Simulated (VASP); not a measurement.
Input of a VASP 6.6.1 run:

The input POSCAR:

```
RbSrCl3
1.0
    5.6963000000      0.0000000000      0.0000000000
    0.0000000000      5.6963000000      0.0000000000
    0.0000000000      0.0000000000      5.6963000000
Rb Sr Cl
1 1 3
Direct
    0.5000000000      0.5000000000      0.5000000000
    0.0000000000      0.0000000000      0.0000000000
    0.5000000000      0.0000000000      0.0000000000
    0.0000000000      0.5000000000      0.0000000000
    0.0000000000      0.0000000000      0.5000000000
```

File INCAR.step1:

```
SYSTEM = RbSrCl3
ALGO     = Normal         ! electronic algorithm
EDIFF    = 1E-5           ! SCF threshold, eV
ENCUT    = 550            ! plane-wave cutoff, eV
GGA      = PE             ! functional
GGA_COMPAT= .FALSE.      
ISMEAR   = 0              ! smearing method
LASPH    = .TRUE.         ! aspherical terms in the spheres
LCHARG   = .FALSE.        ! write CHGCAR
LREAL    = .FALSE.        ! projectors in reciprocal space
LWAVE    = .TRUE.         ! write WAVECAR
NBANDS   = 28             ! bands
NELM     = 120            ! most SCF steps
PREC     = Accurate       ! precision mode
SIGMA    = 0.01           ! smearing width, eV
```

File INCAR.step2:

```
SYSTEM = RbSrCl3
ALGO     = Normal         ! electronic algorithm
EDIFF    = 1E-6           ! SCF threshold, eV
ENCUT    = 550            ! plane-wave cutoff, eV
GGA_COMPAT= .FALSE.      
ISIF     = 2              ! what is computed and relaxed
ISMEAR   = 0              ! smearing method
ISTART   = 1            
LASPH    = .TRUE.         ! aspherical terms in the spheres
LCHARG   = .TRUE.         ! write CHGCAR
LELF     = .TRUE.         ! ELF
LMIXTAU  = .TRUE.       
LREAL    = .FALSE.        ! projectors in reciprocal space
LVHAR    = .TRUE.       
LWAVE    = .FALSE.        ! write WAVECAR
METAGGA  = R2SCAN         ! meta-GGA
NBANDS   = 28             ! bands
NELM     = 120            ! most SCF steps
PREC     = Accurate       ! precision mode
SIGMA    = 0.01           ! smearing width, eV
```

The input KPOINTS:

```
k-points
0
G
  3 3 3
  0 0 0
```

Potentials or basis: VASP PAW PBE potentials, release 64 (Rb_sv, Sr_sv, Cl).

Run with:

```console
$ cat potpaw_PBE.64/Rb_sv/POTCAR potpaw_PBE.64/Sr_sv/POTCAR potpaw_PBE.64/Cl/POTCAR > POTCAR
$ cp INCAR.step1 INCAR
$ mpirun -np 1 vasp_std > vasp.out
$ cp INCAR.step2 INCAR
$ mpirun -np 1 vasp_std > vasp.out
```

Predict the band gap on the k mesh.

5.42 eV (least direct gap 5.53 eV).

Estimate the pressure.

-0.5 GPa.

Caveat: the PAW data sets were made with another functional, which shifts forces and pressure a little; an odd mesh through Γ misses points on the zone boundary, where band edges can lie.

Cost: the r2SCAN single point behind this (5 atoms in its input) needed 56 s of wall time on one MPI rank of Intel Xeon 8481C. The host was shared with other jobs, which can slow a run.
